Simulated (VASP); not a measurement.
Wanted: the native input for a VASP 6.6.1 run.

```yaml
Task: relaxation of cell and atoms
Functional: PBEsol
Potentials_or_basis: VASP PAW PBE potentials, release 64 (Pt, Se)
Cutoff: 500 eV
k_mesh: 12 × 12 × 1
Occupations: fermi-dirac, width 0.02 eV
Spin: no spin polarisation
Dipole_correction: yes
Further_INCAR_settings: ALGO = Normal; EDIFF = 1e-07; NELMDL = -8; IBRION = 2; EDIFFG = -0.005; NSW = 80; ISIF = 3
```

The structure of PtSe2 lies in POSCAR:

```
PtSe2
1.0
    3.7481639879      0.0000000000      0.0000000000
   -1.8740819939      3.2460052310      0.0000000000
    0.0000000000      0.0000000000     30.0620632936
Pt Se
1 2
Direct
    0.0000000000      0.0000000000      0.2993806484
    0.3333333333      0.6666666667      0.3428856157
    0.6666666667      0.3333333333      0.2558756811
```

These files were run (other wordings do the same):

INCAR

```
ALGO     = Normal         # electronic algorithm
DIPOL    = 0.5 0.5 0.299
EDIFF    = 1E-7           # SCF threshold, eV
EDIFFG   = -0.005         # ionic threshold
ENCUT    = 500            # plane-wave cutoff, eV
GGA      = PS             # functional
GGA_COMPAT= F            
IBRION   = 2              # ionic algorithm
IDIPOL   = 3            
ISIF     = 3              # what is computed and relaxed
ISMEAR   = -1             # smearing method
LASPH    = T              # aspherical terms in the spheres
LATTICE_CONSTRAINTS= .TRUE. .TRUE. .FALSE.
LCHARG   = F              # write CHGCAR
LDIPOL   = T            
LREAL    = F              # projectors in reciprocal space
LWAVE    = F              # write WAVECAR
NELM     = 120            # most SCF steps
NELMDL   = -8           
NELMIN   = 4            
NSW      = 80             # ionic steps
PREC     = Accurate       # precision mode
SIGMA    = 0.02           # smearing width, eV
```

KPOINTS

```
k-points
0
Gamma
  12 12 1
```

Potentials or basis: VASP PAW PBE potentials, release 64 (Pt, Se).

Command:

```console
$ cat potpaw_PBE.64/Pt/POTCAR potpaw_PBE.64/Se/POTCAR > POTCAR
$ mpirun -np 1 vasp_std > vasp.out
```

It gave:

```json
{
  "Relaxed cell": "a = 3.700 Å, b = 3.700 Å, c = 30.062 Å, α = 90.00°, β = 90.00°, γ = 120.00°",
  "Space group after relaxing (to 0.1 Å)": "P-3m1 (No. 164)",
  "Energy gained by relaxing": "9.8 meV/atom",
  "Ionic steps": "9",
  "Band gap on the k mesh": "1.41 eV (least direct gap 1.63 eV)"
}
```

Caveat: the relaxation moved the vacuum too, so the length across it says nothing of the material; spin-orbit coupling is left out, which moves the levels of the heavy elements.

Run time: 6 min on 1 thread of Intel(R) Xeon(R) 6975P-C (Granite Rapids), on a shared host, peak memory 0.53 GiB.
